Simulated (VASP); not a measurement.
Set up this calculation in VASP 6.6.1, as the native input.

```
Task                   : single point
Functional             : PBEsol
Potentials or basis    : VASP PAW PBE potentials, release 64 (Ga_d)
Cutoff                 : 520 eV
k mesh                 : 24 × 24 × 24
Occupations            : gaussian, width 0.15 eV
Spin                   : no spin polarisation
Dipole correction      : no
Further INCAR settings : ALGO = Fast; EDIFF = 1e-06; NBANDS = 12
```

The structure of Ga lies in POSCAR:

```
Ga
1.0
   -1.4040000000      1.4040000000      2.2958700000
    1.4040000000     -1.4040000000      2.2958700000
    1.4040000000      1.4040000000     -2.2958700000
Ga
1
Direct
    0.0000000000      0.0000000000      0.0000000000
```

This cell differs from its parent crystal: strain +0.0300 x Voigt [0, 0, 1, 0, 0, 0].

The input as run:

INCAR

```
ALGO = Fast ; EDIFF = 1E-6
ENCUT = 520 ; GGA = PS
ISIF = 2 ; ISMEAR = 0
LASPH = True ; LCHARG = True
LELF = True ; LREAL = False
LVHAR = True ; LWAVE = False
NBANDS = 12 ; NELM = 80
PREC = Accurate ; SIGMA = 0.15
```

KPOINTS

```
k-points
0
Gamma
  24 24 24
```

Potentials or basis: VASP PAW PBE potentials, release 64 (Ga_d).

Run with:

```console
$ cat potpaw_PBE.64/Ga_d/POTCAR > POTCAR
$ mpirun -np 1 vasp_std > vasp.out
```

It gave:

The pressure is -1.1 GPa. The band gap on the k mesh is zero (an odd number of electrons rules out a gap without spin polarisation).

Caveat: the cell differs from its parent crystal (strain +0.0300 x Voigt [0, 0, 1, 0, 0, 0]); the PAW data sets were made with another functional, which shifts forces and pressure a little.

Wall time 2.5 min on 1 thread of Intel(R) Xeon(R) Platinum 8259CL CPU @ 2.50GHz (Skylake/Cascade Lake), on a shared host, peak memory 0.33 GiB.
